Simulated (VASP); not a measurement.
# Sr in VASP: single point with PBE

Aim: the single point of Sr with PBE.

Everything below comes from runs of VASP 6.6.1. Logs are shortened: lines on timing, memory, paths and dates and some standing lists are left out, and cuts for length are marked.

### Step 1. The cell of the first run

The cell holds a sublattice, 2 atoms: a = 5.534 Å, b = 5.534 Å, c = 5.534 Å, α = 60.00°, β = 60.00°, γ = 60.00°.

### Step 2. Single point, PBE

INCAR

```
SYSTEM = Sr
ALGO = Normal
EDIFF = 1E-6
ENCUT = 400
GGA = PE
GGA_COMPAT = .FALSE.
ISIF = 2
ISMEAR = 0
LASPH = .TRUE.
LCHARG = .FALSE.
LREAL = .FALSE.
LWAVE = .FALSE.
NBANDS = 17
NELM = 120
PREC = Accurate
SIGMA = 0.1
```

KPOINTS

```
k-points
0
G
  8 8 8
  0 0 0
```

POSCAR

```
Sr
1.0
    0.0000000000      3.9130000000      3.9130000000
    3.9130000000      0.0000000000      3.9130000000
    3.9130000000      3.9130000000      0.0000000000
Sr
2
Direct
    0.0000000000      0.0000000000      0.0000000000
    0.2500000000      0.2500000000      0.2500000000
```

Potentials or basis: VASP PAW PBE potentials, release 64 (Sr_sv).

On the command line:

```console
$ cat potpaw_PBE.64/Sr_sv/POTCAR > POTCAR
$ mpirun -np 1 vasp_std > vasp.out
```

OUTCAR:

```text
SYSTEM = Sr
   EDIFF = 1E-6
   ENCUT = 400
   GGA = PE
   ISIF = 2
   ISMEAR = 0
   LASPH = .TRUE.
   LREAL = .FALSE.
   NELM = 120
   PREC = Accurate

 ion  position               nearest neighbor table
   1  0.000  0.000  0.000-   2 3.39   2 3.39   2 3.39   2 3.39
   2  0.250  0.250  0.250-   1 3.39   1 3.39   1 3.39   1 3.39

  LATTYP: Found a face centered cubic cell.
 ALAT       =     7.8260000000

  Lattice vectors:

 A1 = (   0.0000000000,   3.9130000000,   3.9130000000)
 A2 = (   3.9130000000,   0.0000000000,   3.9130000000)
 A3 = (   3.9130000000,   3.9130000000,   0.0000000000)

Analysis of symmetry for initial positions (statically):
=====================================================================
 Subroutine PRICEL returns:
 Original cell was already a primitive cell.

 Routine SETGRP: Setting up the symmetry group for a
 face centered cubic supercell.

 Subroutine GETGRP returns: Found 48 space group operations
 (whereof 24 operations were pure point group operations)
 out of a pool of 48 trial point group operations.

The static configuration has the point symmetry T_d .
 The point group associated with its full space group is O_h .

Analysis of symmetry for dynamics (positions and initial velocities):
=====================================================================
 Subroutine PRICEL returns:
 Original cell was already a primitive cell.

 Routine SETGRP: Setting up the symmetry group for a
 face centered cubic supercell.

 Subroutine GETGRP returns: Found 48 space group operations
 (whereof 24 operations were pure point group operations)
 out of a pool of 48 trial point group operations.

The dynamic configuration has the point symmetry T_d .
 The point group associated with its full space group is O_h .

 Subroutine INISYM returns: Found 48 space group operations
 (whereof 24 operations are pure point group operations),
 and found     1 'primitive' translations

----------------------------------------------------------------------------------------

                                     Primitive cell

  volume of cell :     119.8283

  direct lattice vectors                    reciprocal lattice vectors
     0.000000000  3.913000000  3.913000000    -0.127779198  0.127779198  0.127779198
     3.913000000  0.000000000  3.913000000     0.127779198 -0.127779198  0.127779198
     3.913000000  3.913000000  0.000000000     0.127779198  0.127779198 -0.127779198

  length of vectors
     5.533817670  5.533817670  5.533817670     0.221320062  0.221320062  0.221320062

  position of ions in fractional coordinates (direct lattice)
     0.000000000  0.000000000  0.000000000
     0.250000000  0.250000000  0.250000000

  ion indices of the primitive-cell ions
   primitive index   ion index
                 1           1
                 2           2

----------------------------------------------------------------------------------------

 KPOINTS: k-points

Automatic generation of k-mesh.
 Grid dimensions read from file:
 generate k-points for:    8    8    8

 Generating k-lattice:

  Cartesian coordinates                     Fractional coordinates (reciprocal lattice)
    -0.015972400  0.015972400  0.015972400     0.125000000  0.000000000  0.000000000
     0.015972400 -0.015972400  0.015972400     0.000000000  0.125000000  0.000000000
     0.015972400  0.015972400 -0.015972400     0.000000000  0.000000000  0.125000000

  Length of vectors
     0.027665008  0.027665008  0.027665008

  Shift w.r.t. Gamma in fractional coordinates (k-lattice)
     0.000000000  0.000000000  0.000000000

 Subroutine IBZKPT returns following result:
 ===========================================

 Found     29 irreducible k-points:

 Following reciprocal coordinates:
            Coordinates               Weight
  0.000000  0.000000  0.000000      1.000000
  0.125000  0.000000  0.000000      8.000000
  0.250000  0.000000  0.000000      8.000000
  0.375000  0.000000  0.000000      8.000000
  0.500000  0.000000  0.000000      4.000000
  0.125000  0.125000  0.000000      6.000000
[... 16 lines left out ...]
  0.500000  0.250000  0.125000     48.000000
 -0.375000  0.250000  0.125000     24.000000
 [... further k-points ...]
   k-points           NKPTS =     29   k-points in BZ     NKDIM =     29   number of bands    NBANDS=     17
   number of dos      NEDOS =    301   number of ions     NIONS =      2
   total plane-waves  NPLWV =  46656
   dimension x,y,z NGX =    36 NGY =   36 NGZ =   36
   dimension x,y,z NGXF=    72 NGYF=   72 NGZF=   72
   ions per type =               2
   NGX,Y,Z   is equivalent  to a cutoff of  10.82, 10.82, 10.82 a.u.
   NGXF,Y,Z  is equivalent  to a cutoff of  21.63, 21.63, 21.63 a.u.
 SYSTEM =  Sr
   PREC   = accura    normal or accurate (medium, high low for compatibility)
   ISTART =      0    job   : 0-new  1-cont  2-samecut
   ICHARG =      2    charge: 1-file 2-atom 10-const
   ISPIN  =      1    spin polarized calculation?
   LNONCOLLINEAR =      F non collinear calculations
   LSORBIT =      F    spin-orbit coupling
   LASPH  =      T    aspherical Exc in radial PAW
   ENCUT  =  400.0 eV  29.40 Ry    5.42 a.u.   9.02  9.02  9.02*2*pi/ulx,y,z
   NELM   =    120;   NELMIN=  2; NELMDL= -5     # of ELM steps
   EDIFF  = 0.1E-05   stopping-criterion for ELM
   LREAL  =      F    real-space projection
   EDIFFG = 0.1E-04   stopping-criterion for IOM
   NSW    =      0    number of steps for IOM
   IBRION =     -1    ionic relax: 0-MD 1-quasi-New 2-CG
   NFREE  =      0    steps in history (QN), initial steepest desc. (CG)
   ISIF   =      2    stress and relaxation
   ISYM   =      2    0-nonsym 1-usesym 2-fastsym
   POTIM  = 0.5000    time-step for ionic-motion
   TEBEG  =    0.0;   TEEND  =   0.0 temperature during run
   PSTRESS=    0.0 pullay stress
   NELECT =      20.0000    total number of electrons
   NUPDOWN=      -1.0000    fix difference up-down
   EMIN   =  10.00;   EMAX   =-10.00  energy-range for DOS
   EFERMI =   0.00;   METHOD = LEGACY
   ISMEAR =     0;   SIGMA  =   0.10  broadening in eV -4-tet -1-fermi 0-gaus
   EFERMI_NEDOS =   21; number of points for ismear=-14 and -15
   IALGO  =     38    algorithm
   IMIX   =      4    mixing-type and parameters
     AMIX     =   0.40;   BMIX     =  1.00
     AMIX_MAG =   1.60;   BMIX_MAG =  1.00
  volume/ion in A,a.u.               =      59.91       404.32
  Fermi-wavevector in a.u.,A,eV,Ry     =   0.901360  1.703324 11.054053  0.812450
  Thomas-Fermi vector in A             =   2.024431
   LORBIT       =      0    0 simple, 1 ext, 2 COOP (PROOUT), +10 PAW based schemes
   GGA     = PE    functional components
   LHFCALC =     F    Hartree Fock is set to
   AEXX    =    0.0000 exact exchange contribution
   IVDW    =     0    specifies the selected vdW correction
   LEPSILON=     F    determine dielectric tensor
   LRPA    =     F    only Hartree local field effects (RPA)
 non-spin polarized calculation
 Gauss-broadening in eV      SIGMA  =   0.10
  energy-cutoff  :      400.00
  volume of cell :      119.83
 maximum number of plane-waves:      2200
   NGX = 17   NGY = 17   NGZ = 17

 number of electron      20.0000000 magnetization

 Free energy of the ion-electron system (eV)
  ---------------------------------------------------
  ext. energy  EPLUGINS =         0.00000000
  ---------------------------------------------------
  free energy    TOTEN  =        -0.72750505 eV

  energy without entropy =       -0.71102242  energy(sigma->0) =       -0.71926373

 E-fermi :   1.0288     XC(G=0):  -7.0004

 val. band max:        1.0088117293   @ k =   0.5000   0.3750   0.0000
 cond. band min:       1.0459974665   @ k =   0.5000   0.5000   0.0000
 fundamental gap:      0.0371857372
 Fermi energy:         1.0287791412

 k-point     1 :       0.0000    0.0000    0.0000
  band No.  band energies     occupation
      1     -36.1269      2.00000
      2     -35.9675      2.00000
      3     -18.2763      2.00000
      4     -18.2763      2.00000
      5     -18.2763      2.00000
      6     -17.8632      2.00000
[... 9 lines left out ...]
     16       3.1424      0.00000
     17       3.1424      0.00000

 k-point     2 :       0.1250    0.0000    0.0000
  band No.  band energies     occupation
      1     -36.1224      2.00000
      2     -35.9720      2.00000
      3     -18.2839      2.00000
      4     -18.2839      2.00000
      5     -18.2759      2.00000
      6     -17.8652      2.00000
[... 9 lines left out ...]
     16       3.1320      0.00000
     17       3.1320      0.00000

 k-point     3 :       0.2500    0.0000    0.0000
  band No.  band energies     occupation
      1     -36.1103      2.00000
      2     -35.9843      2.00000
      3     -18.3011      2.00000
      4     -18.3011      2.00000
      5     -18.2752      2.00000
      6     -17.8695      2.00000
[... 9 lines left out ...]
     16       3.2414      0.00000
     17       3.2414      0.00000

 k-point     4 :       0.3750    0.0000    0.0000
  band No.  band energies     occupation
      1     -36.0952      2.00000
      2     -35.9997      2.00000
      3     -18.3170      2.00000
      4     -18.3170      2.00000
      5     -18.2750      2.00000
      6     -17.8732      2.00000
[... 9 lines left out ...]
     16       3.6139      0.00000
     17       3.6139      0.00000
[... 343 lines left out ...]
      1     -36.0995      2.00000
      2     -35.9954      2.00000
      3     -18.3396      2.00000
      4     -18.3211      2.00000
      5     -18.2253      2.00000
      6     -17.9211      2.00000
[... 9 lines left out ...]
     16       3.0999      0.00000
     17       3.2941      0.00000

 k-point    23 :       0.5000    0.2500    0.1250
  band No.  band energies     occupation
      1     -36.0843      2.00000
      2     -36.0107      2.00000
      3     -18.3605      2.00000
      4     -18.3351      2.00000
      5     -18.2016      2.00000
      6     -17.9458      2.00000
[... 9 lines left out ...]
     16       3.2356      0.00000
     17       3.7314      0.00000

 k-point    24 :      -0.3750    0.2500    0.1250
  band No.  band energies     occupation
      1     -36.0757      2.00000
      2     -36.0194      2.00000
      3     -18.3679      2.00000
      4     -18.3416      2.00000
      5     -18.1907      2.00000
      6     -17.9569      2.00000
[... 9 lines left out ...]
     16       3.4874      0.00000
     17       3.7810      0.00000

 [... further k-points ...]

------------------------ aborting loop because EDIFF is reached ----------------------------------------

  FORCE on cell =-STRESS in cart. coord.  units (eV):
  Direction    XX          YY          ZZ          XY          YZ          ZX
  --------------------------------------------------------------------------------------
  -------------------------------------------------------------------------------------
  Total        1.7496704      1.7496704      1.7496704     -0.0000000      0.0000000      0.0000000
  in kB       23.3941510     23.3941510     23.3941510     -0.0000000      0.0000000      0.0000000
  external PRESSURE =      23.3941510 kB  Pullay stress =       0.0000000 kB

 VOLUME and BASIS-vectors are now :
 -----------------------------------------------------------------------------
  energy-cutoff  :      400.00
  volume of cell :      119.83
      direct lattice vectors                 reciprocal lattice vectors
     0.000000000  3.913000000  3.913000000    -0.127779198  0.127779198  0.127779198
     3.913000000  0.000000000  3.913000000     0.127779198 -0.127779198  0.127779198
     3.913000000  3.913000000  0.000000000     0.127779198  0.127779198 -0.127779198

 POSITION                                       TOTAL-FORCE (eV/Angst)
 -----------------------------------------------------------------------------------
      0.00000      0.00000      0.00000         0.000000      0.000000      0.000000
      1.95650      1.95650      1.95650        -0.000000     -0.000000     -0.000000
 -----------------------------------------------------------------------------------
    total drift:                                0.000000      0.000000      0.000000

  FREE ENERGIE OF THE ION-ELECTRON SYSTEM (eV)
  ---------------------------------------------------
  free  energy   TOTEN  =        -0.7275050466 eV

  energy  without entropy=       -0.7110224157  energy(sigma->0) =       -0.71926373
```

Wall time 23 s (1 thread of Intel Xeon Platinum 8375C at 2.90GHz (Ice Lake), shared host); peak memory 0.21 GiB.

Results:

```
Free energy            : -0.7275 eV
Pressure               : 2.3 GPa
Band gap on the k mesh : zero (bands 10 and 11 overlap by 1.11 eV)
```

The gap in the log of VASP goes by the Fermi energy; the results here count the filled bands.